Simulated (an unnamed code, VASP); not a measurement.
**One calculation of Pd, two programs**

```
CELL_PARAMETERS angstrom
0.00000 1.92028 1.92028
1.92028 0.00000 1.92028
1.92028 1.92028 0.00000
ATOMIC_POSITIONS crystal
Pd 0.00000 0.00000 0.00000
```

Alike in both runs: task single point; functional LDA; k mesh 2 × 2 × 2; occupations fermi-dirac, width 0.05 eV; collinear spin.

|  | VASP | unnamed code |
| --- | --- | --- |
| version | VASP 6.6.1 | unnamed code |
| potentials or method | VASP PAW LDA potentials, release 64 (Pd), cutoff 520 eV | plane waves (420 eV) with PAW, scalar-relativistic |
| valence electrons in the cell | 10 | 18 |

```csv
,VASP,unnamed code,unnamed code less VASP
net moment per atom (μB),1.25,1.25,-0.001
size of the moment on the site where the two differ most (μB),1.16,0.97,-0.186
```

LDA's correlation is that of Perdew and Zunger in VASP and of Perdew and Wang (1992) in the unnamed code. Site moments also hang on the region over which each program counts them. VASP's potentials hold 10 valence electrons a cell and the unnamed code's 18, so a difference there can come from the potentials and not from the codes.

The k mesh is coarse, so the values compare programs but aren't converged.

How long it took:

- unnamed code: 0.37 s of wall time on 2 threads of an Arm Neoverse V1, started by `dft run input.yaml --threads 2 --pin off --max-ram 5120MiB --backend cpu --events-out ev --progress --plain --runs-dir out`.

Each time is that of a single run on a shared host, so it is rough. A time includes anything else that the run computed. The unnamed code was a development build.
